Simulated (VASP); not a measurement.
# Fe (P6/mmm) in VASP: a series of runs

Fe is run at these levels: BLYP; tasks: single point, relaxation of cell and atoms.

Everything below comes from runs of VASP 6.6.1. Logs are shortened: lines on timing, memory, paths and dates and some standing lists are left out, and cuts for length are marked.

### 1 The cell of the first run

The structure is hexagonal, space group P6/mmm (No. 191). Conventional cell: a = 3.906 Å, b = 3.906 Å, c = 2.464 Å, α = 90.00°, β = 90.00°, γ = 120.00°. Within 3.3 Å of Fe (site symmetry 6/mmm) lie 14 Fe at 2.46 to 2.57 Å. Fe (site symmetry -6m2) has 11 Fe at 2.26 to 2.57 Å within 3.0 Å.

This isn't the form of Fe at room conditions, which is bcc.

### 2 Single point, BLYP

Input file INCAR:

```
AGGAC = 1.0
AGGAX = 1.0
ALDAC = 0.0
ALDAX = 1.0
ALGO = Normal
EDIFF = 1E-6
ENCUT = 520
GGA = B5
ISIF = 2
ISMEAR = -1
LASPH = T
LCHARG = F
LREAL = F
LWAVE = F
NBANDS = 19
NELM = 100
PREC = Accurate
SIGMA = 0.1
```

Input file KPOINTS:

```
k-points
0
Gamma
  9 9 13
```

Input file POSCAR:

```
Fe
1.0
    3.9061338469      0.0000000000      0.0000000000
   -1.9530669234      3.3828111420      0.0000000000
    0.0000000000      0.0000000000      2.4640600602
Fe
3
Direct
    1.0000000000      0.0000000000      0.0000000000
    0.3333333333      0.6666666667      0.5000000000
    0.6666666667      0.3333333333      0.5000000000
```

Potentials or basis: VASP PAW PBE potentials, release 64 (Fe).

On the command line:

```bash
> cat potpaw_PBE.64/Fe/POTCAR > POTCAR
> mpirun -np 1 vasp_std > vasp.out
```

OUTCAR:

```text
EDIFF = 1E-6
   ENCUT = 520
   GGA = B5
   ISIF = 2
   ISMEAR = -1
   LASPH = T
   LREAL = F
   NELM = 100
   PREC = Accurate

 ion  position               nearest neighbor table
   1  0.000  0.000  0.000-   2 2.57   3 2.57   2 2.57   3 2.57   2 2.57   2 2.57   3 2.57   3 2.57
                             3 2.57   3 2.57   2 2.57   2 2.57
   2  0.333  0.667  0.500-   3 2.26   3 2.26   3 2.26   1 2.57   1 2.57   1 2.57   1 2.57   1 2.57
                             1 2.57
   3  0.667  0.333  0.500-   2 2.26   2 2.26   2 2.26   1 2.57   1 2.57   1 2.57   1 2.57   1 2.57
                             1 2.57

  LATTYP: Found a hexagonal cell.
 ALAT       =     3.9061338469
 C/A-ratio  =     0.6308181329

  Lattice vectors:

 A1 = (   3.9061338469,   0.0000000000,   0.0000000000)
 A2 = (  -1.9530669234,   3.3828111420,   0.0000000000)
 A3 = (   0.0000000000,   0.0000000000,   2.4640600602)

Analysis of symmetry for initial positions (statically):
=====================================================================
 Subroutine PRICEL returns:
 Original cell was already a primitive cell.

 Routine SETGRP: Setting up the symmetry group for a
 hexagonal supercell.

 Subroutine GETGRP returns: Found 24 space group operations
 (whereof 24 operations were pure point group operations)
 out of a pool of 24 trial point group operations.

The static configuration has the point symmetry D_6h.

Analysis of symmetry for dynamics (positions and initial velocities):
=====================================================================
 Subroutine PRICEL returns:
 Original cell was already a primitive cell.

 Routine SETGRP: Setting up the symmetry group for a
 hexagonal supercell.

 Subroutine GETGRP returns: Found 24 space group operations
 (whereof 24 operations were pure point group operations)
 out of a pool of 24 trial point group operations.

The dynamic configuration has the point symmetry D_6h.

 Subroutine INISYM returns: Found 24 space group operations
 (whereof 24 operations are pure point group operations),
 and found     1 'primitive' translations

----------------------------------------------------------------------------------------

                                     Primitive cell

  volume of cell :      32.5594

  direct lattice vectors                    reciprocal lattice vectors
     3.906133847  0.000000000  0.000000000     0.256007612  0.147806064  0.000000000
    -1.953066923  3.382811142  0.000000000     0.000000000  0.295612128  0.000000000
     0.000000000  0.000000000  2.464060060     0.000000000  0.000000000  0.405834264

  length of vectors
     3.906133847  3.906133847  2.464060060     0.295612128  0.295612128  0.405834264

  position of ions in fractional coordinates (direct lattice)
     0.000000000  0.000000000  0.000000000
     0.333333333  0.666666667  0.500000000
     0.666666667  0.333333333  0.500000000

  ion indices of the primitive-cell ions
   primitive index   ion index
                 1           1
                 2           2
                 3           3

----------------------------------------------------------------------------------------

 KPOINTS: k-points

Automatic generation of k-mesh.
 Grid dimensions read from file:
 generate k-points for:    9    9   13

 Generating k-lattice:

  Cartesian coordinates                     Fractional coordinates (reciprocal lattice)
     0.028445290  0.016422896  0.000000000     0.111111111  0.000000000  0.000000000
     0.000000000  0.032845792  0.000000000     0.000000000  0.111111111  0.000000000
     0.000000000  0.000000000  0.031218020     0.000000000  0.000000000  0.076923077

  Length of vectors
     0.032845792  0.032845792  0.031218020

  Shift w.r.t. Gamma in fractional coordinates (k-lattice)
     0.000000000  0.000000000  0.000000000

 Subroutine IBZKPT returns following result:
 ===========================================

 Found     84 irreducible k-points:

 Following reciprocal coordinates:
            Coordinates               Weight
  0.000000  0.000000  0.000000      1.000000
  0.111111 -0.000000  0.000000      6.000000
  0.222222 -0.000000  0.000000      6.000000
  0.333333 -0.000000  0.000000      6.000000
  0.444444 -0.000000  0.000000      6.000000
  0.111111  0.111111  0.000000      6.000000
[... 16 lines left out ...]
  0.333333  0.222222  0.076923     24.000000
  0.333333  0.333333  0.076923      4.000000
 [... further k-points ...]
   k-points           NKPTS =     84   k-points in BZ     NKDIM =     84   number of bands    NBANDS=     19
   number of dos      NEDOS =    301   number of ions     NIONS =      3
   total plane-waves  NPLWV =  16200
   dimension x,y,z NGX =    30 NGY =   30 NGZ =   18
   dimension x,y,z NGXF=    60 NGYF=   60 NGZF=   36
   ions per type =               3
   NGX,Y,Z   is equivalent  to a cutoff of  12.77, 12.77, 12.14 a.u.
   NGXF,Y,Z  is equivalent  to a cutoff of  25.54, 25.54, 24.29 a.u.
 SYSTEM =  unknown system
   PREC   = accura    normal or accurate (medium, high low for compatibility)
   ISTART =      0    job   : 0-new  1-cont  2-samecut
   ICHARG =      2    charge: 1-file 2-atom 10-const
   ISPIN  =      1    spin polarized calculation?
   LNONCOLLINEAR =      F non collinear calculations
   LSORBIT =      F    spin-orbit coupling
   LASPH  =      T    aspherical Exc in radial PAW
   ENCUT  =  520.0 eV  38.22 Ry    6.18 a.u.   7.26  7.26  4.58*2*pi/ulx,y,z
   NELM   =    100;   NELMIN=  2; NELMDL= -5     # of ELM steps
   EDIFF  = 0.1E-05   stopping-criterion for ELM
   LREAL  =      F    real-space projection
   EDIFFG = 0.1E-04   stopping-criterion for IOM
   NSW    =      0    number of steps for IOM
   IBRION =     -1    ionic relax: 0-MD 1-quasi-New 2-CG
   NFREE  =      0    steps in history (QN), initial steepest desc. (CG)
   ISIF   =      2    stress and relaxation
   ISYM   =      2    0-nonsym 1-usesym 2-fastsym
   POTIM  = 0.5000    time-step for ionic-motion
   TEBEG  =    0.0;   TEEND  =   0.0 temperature during run
   PSTRESS=    0.0 pullay stress
   NELECT =      24.0000    total number of electrons
   NUPDOWN=      -1.0000    fix difference up-down
   EMIN   =  10.00;   EMAX   =-10.00  energy-range for DOS
   EFERMI =   0.00;   METHOD = LEGACY
   ISMEAR =    -1;   SIGMA  =   0.10  broadening in eV -4-tet -1-fermi 0-gaus
   EFERMI_NEDOS =   21; number of points for ismear=-14 and -15
   IALGO  =     38    algorithm
   IMIX   =      4    mixing-type and parameters
     AMIX     =   0.40;   BMIX     =  1.00
     AMIX_MAG =   1.60;   BMIX_MAG =  1.00
  volume/ion in A,a.u.               =      10.85        73.24
  Fermi-wavevector in a.u.,A,eV,Ry     =   1.478835  2.794594 29.755320  2.186954
  Thomas-Fermi vector in A             =   2.593068
   LORBIT       =      0    0 simple, 1 ext, 2 COOP (PROOUT), +10 PAW based schemes
   GGA     = B5    functional components
   LHFCALC =     F    Hartree Fock is set to
   AEXX    =    0.0000 exact exchange contribution
   IVDW    =     0    specifies the selected vdW correction
   LEPSILON=     F    determine dielectric tensor
   LRPA    =     F    only Hartree local field effects (RPA)
 non-spin polarized calculation
  energy-cutoff  :      520.00
  volume of cell :       32.56
 maximum number of plane-waves:       915
 NGX is ok and might be reduce to    30
   NGX = 15   NGY = 15   NGZ =  9

 number of electron      23.9999984 magnetization

 Free energy of the ion-electron system (eV)
  ---------------------------------------------------
  ext. energy  EPLUGINS =         0.00000000
  ---------------------------------------------------
  free energy    TOTEN  =       -20.81334787 eV

  energy without entropy =      -20.61947858  energy(sigma->0) =      -20.71641323

 E-fermi :   6.8202     XC(G=0): -12.7831

 val. band max:        6.8177954996   @ k =   0.4444  -0.0000   0.1538
 cond. band min:       6.8206186061   @ k =   0.0000   0.0000   0.3077
 fundamental gap:      0.0028231065
 Fermi energy:         6.8202144142

 k-point     1 :       0.0000    0.0000    0.0000
  band No.  band energies     occupation
      1      -1.6404      2.00000
      2       2.7189      2.00000
      3       4.1995      2.00000
      4       4.1995      2.00000
      5       4.2369      2.00000
      6       4.2369      2.00000
[... 11 lines left out ...]
     18      14.6245      0.00000
     19      14.6553      0.00000

 k-point     2 :       0.1111   -0.0000    0.0000
  band No.  band energies     occupation
      1      -1.4588      2.00000
      2       2.7561      2.00000
      3       3.7157      2.00000
      4       3.9437      2.00000
      5       4.2499      2.00000
      6       4.6816      2.00000
[... 11 lines left out ...]
     18      12.8805      0.00000
     19      15.5432      0.00000

 k-point     3 :       0.2222   -0.0000    0.0000
  band No.  band energies     occupation
      1      -0.9293      2.00000
      2       2.7283      2.00000
      3       3.2828      2.00000
      4       3.8431      2.00000
      5       3.8711      2.00000
      6       4.7534      2.00000
[... 11 lines left out ...]
     18      11.2500      0.00000
     19      15.4854      0.00000

 k-point     4 :       0.3333   -0.0000    0.0000
  band No.  band energies     occupation
      1      -0.1022      2.00000
      2       2.3992      2.00000
      3       2.9382      2.00000
      4       3.6777      2.00000
      5       3.8794      2.00000
      6       4.5775      2.00000
[... 11 lines left out ...]
     18       9.7550      0.00000
     19      15.4006      0.00000

 k-point     5 :       0.4444   -0.0000    0.0000
  band No.  band energies     occupation
      1       0.9183      2.00000
      2       1.9433      2.00000
      3       2.2947      2.00000
      4       3.9433      2.00000
      5       3.9701      2.00000
      6       4.2859      2.00000
[... 11 lines left out ...]
     18       8.4046      0.00000
     19      15.3653      0.00000
[... 334 lines left out ...]
      2       1.7234      2.00000
      3       2.3147      2.00000
      4       4.0684      2.00000
      5       4.1373      2.00000
      6       4.2600      2.00000
[... 11 lines left out ...]
     18       8.3617      0.00000
     19      16.1143      0.00000

 k-point    22 :       0.2222    0.2222    0.0769
  band No.  band energies     occupation
      1       0.4680      2.00000
      2       2.3236      2.00000
      3       2.7150      2.00000
      4       3.7781      2.00000
      5       4.3174      2.00000
      6       4.7047      2.00000
[... 11 lines left out ...]
     18       8.8592      0.00000
     19      18.0538      0.00000

 k-point    23 :       0.3333    0.2222    0.0769
  band No.  band energies     occupation
      1       1.2939      2.00000
      2       2.0035      2.00000
      3       2.3593      2.00000
      4       4.0801      2.00000
      5       4.2402      2.00000
      6       4.5202      2.00000
[... 11 lines left out ...]
     18       8.0594      0.00001
     19      17.9190      0.00000

 k-point    24 :       0.3333    0.3333    0.0769
  band No.  band energies     occupation
      1       1.6017      2.00000
      2       2.0902      2.00000
      3       2.0902      2.00000
      4       4.2268      2.00000
      5       4.2268      2.00000
      6       4.6062      2.00000
[... 11 lines left out ...]
     18       7.6695      0.00041
     19      20.0880      0.00000

 [... further k-points ...]
[... 5 lines left out ...]
  --------------------------------------------------------------------------------------
  -------------------------------------------------------------------------------------
  Total        0.0292686      0.0292686      0.0379744      0.0000000     -0.0000000      0.0000000
  in kB        1.4402451      1.4402451      1.8686389      0.0000000     -0.0000000      0.0000000
  external PRESSURE =       1.5830430 kB  Pullay stress =       0.0000000 kB

 VOLUME and BASIS-vectors are now :
 -----------------------------------------------------------------------------
  energy-cutoff  :      520.00
  volume of cell :       32.56
      direct lattice vectors                 reciprocal lattice vectors
     3.906133847  0.000000000  0.000000000     0.256007612  0.147806064  0.000000000
    -1.953066923  3.382811142  0.000000000     0.000000000  0.295612128  0.000000000
     0.000000000  0.000000000  2.464060060     0.000000000  0.000000000  0.405834264

 POSITION                                       TOTAL-FORCE (eV/Angst)
 -----------------------------------------------------------------------------------
      0.00000      0.00000      0.00000         0.000000      0.000000      0.000000
     -0.00000      2.25521      1.23203         0.000000     -0.000000      0.000000
      1.95307      1.12760      1.23203        -0.000000      0.000000      0.000000
 -----------------------------------------------------------------------------------
    total drift:                               -0.000000      0.000000      0.000000

  FREE ENERGIE OF THE ION-ELECTRON SYSTEM (eV)
  ---------------------------------------------------
  free  energy   TOTEN  =       -20.8133478742 eV

  energy  without entropy=      -20.6194785785  energy(sigma->0) =      -20.71641323
```

Run time: 1.8 min. Hardware: 1 thread of Intel Xeon 8259CL, shared host; peak memory 0.17 GiB.

What came out:

```
Free energy            : -20.8133 eV
Pressure               : 0.2 GPa
Band gap on the k mesh : zero (bands 12 and 13 overlap by 1.34 eV)
```

Caveat: the PAW data sets were made with another functional, which shifts forces and pressure a little; the run has no spin polarisation. Spin polarisation is off, so any magnetic state and its effect on volume and gap are missing.

### 3 Single point, BLYP

Input file INCAR:

```
PREC = Accurate
ENCUT = 520
EDIFF = 1E-7
ISMEAR = -1
SIGMA = 0.1
LREAL = F
LASPH = T
NELM = 60
ALGO = Normal
ISIF = 2
LWAVE = F
LCHARG = F
GGA = B5
ALDAX = 1.0
AGGAX = 1.0
AGGAC = 1.0
ALDAC = 0.0
NBANDS = 19
```

Input file KPOINTS:

```
Automatic mesh
0
Gamma
  12 12 17
```

POSCAR is that of step 2.

Potentials or basis: VASP PAW PBE potentials, release 64 (Fe).

On the command line:

```bash
> cat potpaw_PBE.64/Fe/POTCAR > POTCAR
> mpirun -np 1 vasp_std > vasp.out
```

Wall time 3.5 min (1 thread of Intel Xeon 8259CL, shared host); peak memory 0.21 GiB.

The run converged. Its results:

```
Free energy            : -20.8132 eV
Pressure               : 0.0 GPa
Band gap on the k mesh : zero (bands 12 and 13 overlap by 1.36 eV)
```

Stress tensor (GPa, compression positive):
```
 0.02  0.00  0.00
 0.00  0.02  0.00
 0.00  0.00 -0.08
```

Levels at points of the mesh, in eV from the Fermi level:
```tsv
k point	band 8	band 9	band 10	band 11	band 12	band 13	band 14	band 15	band 16	band 17
(0.00, 0.00, 0.00)	-1.66	-1.25	-1.25	-0.83	-0.83	-0.74	-0.74	0.89	0.89	7.80
(0.50, 0.00, 0.00)	-1.65	-1.57	-0.69	-0.63	0.24	0.43	0.46	0.46	0.78	0.96
```

Caveat: the PAW data sets were made with another functional, which shifts forces and pressure a little; the run has no spin polarisation. Spin polarisation is off, so any magnetic state and its effect on volume and gap are missing.

### 4 Relaxation of cell and atoms, BLYP

This run uses another cell than the first one, of 11.78 Å³/atom.

Input file INCAR:

```
SYSTEM = Fe
PREC = Accurate
ENCUT = 600
EDIFF = 1E-6
ISMEAR = -1
SIGMA = 0.1
LREAL = .False.
LASPH = .True.
NELM = 100
ALGO = Normal
ISIF = 3
LWAVE = .False.
LCHARG = .False.
GGA = B5
ALDAX = 1.0
AGGAX = 1.0
AGGAC = 1.0
ALDAC = 0.0
IBRION = 2
NSW = 80
EDIFFG = -0.01
```

Input file KPOINTS:

```
Automatic mesh
0
Gamma
  9 9 13
  0 0 0
```

Input file POSCAR:

```
Fe
1.0
    4.0524593180      0.0000000000      0.0000000000
   -2.0262296590      3.5095327172      0.0000000000
    0.0000000000      0.0000000000      2.4841575619
Fe
3
Direct
    0.0000000000      0.0000000000      0.0000000000
    0.3333333333      0.6666666667      0.5000000000
    0.6666666667      0.3333333333      0.5000000000
```

On the command line:

```bash
> cat potpaw_PBE.64/Fe/POTCAR > POTCAR
> mpirun -np 1 vasp_std > vasp.out
```

Run time: 7.3 min. Hardware: 1 thread of Intel Xeon 8259CL, shared host; peak memory 0.19 GiB.

The run converged. Its results:

| Property | Result |
| --- | --- |
| Free energy | -20.8156 eV |
| Relaxed volume | 10.84 Å³/atom |
| Relaxed cell | a = 3.905 Å, b = 3.905 Å, c = 2.464 Å, α = 90.00°, β = 90.00°, γ = 120.00° |
| Space group after relaxing (to 0.1 Å) | P6/mmm (No. 191) |
| Energy gained by relaxing | 58.4 meV/atom |
| Ionic steps | 6 |
| Pressure after relaxing | 0.1 GPa |
| Band gap on the k mesh | zero (bands 12 and 13 overlap by 1.34 eV) |

The path:
```csv
step,energy change (eV),largest force (eV/Å),pressure (GPa),volume (Å³)
1,0.0000,0.0000,-16.39,35.33
2,0.0831,0.0000,29.87,29.51
3,-0.1710,0.0000,0.18,32.51
4,-0.1710,0.0000,0.50,32.45
5,-0.1752,0.0000,0.11,32.53
6,-0.1752,0.0000,0.09,32.53
```

Final structure:
```
Fe
1.0
     3.90477    0.00000    0.00000
    -1.95239    3.38163    0.00000
     0.00000    0.00000    2.46360
Fe
3
Direct
  0.00000 0.00000 0.00000
  0.33333 0.66667 0.50000
  0.66667 0.33333 0.50000
```

Levels at points of the mesh, in eV from the Fermi level:
```
           k point  band 8  band 9  band 10  band 11  band 12  band 13  band 14  band 15  band 16
(0.00, 0.00, 0.00)   -1.66   -1.25    -1.25    -0.83    -0.83    -0.74    -0.74     0.89     0.89
```

Caveat: the PAW data sets were made with another functional, which shifts forces and pressure a little; the run has no spin polarisation.

### 5 The runs side by side

| task | cell | k mesh | cutoff (eV) | gap on the mesh (eV) | pressure (GPa) |
| --- | --- | --- | --- | --- | --- |
| single point | a = 3.906, b = 3.906, c = 2.464 Å, angles 90.0, 90.0, 120.0°, 3 atoms | 9 × 9 × 13 | 520 | none | 0.2 |
| single point | a = 3.906, b = 3.906, c = 2.464 Å, angles 90.0, 90.0, 120.0°, 3 atoms | 12 × 12 × 17 | 520 | none | 0.0 |
| relaxation of cell and atoms | relaxed from a = 4.052, b = 4.052, c = 2.484 Å, angles 90.0, 90.0, 120.0°, 3 atoms | 9 × 9 × 13 | 600 | none | 0.1 |

Alike in all rows: level BLYP; potentials or basis VASP PAW PBE potentials, release 64 (Fe); no spin polarisation; smearing fermi-dirac 0.1 eV.

Caveats: the PAW data sets were made with another functional, which shifts forces and pressure a little; the run has no spin polarisation.

Absolute energies hang on the potentials; compare differences alone.
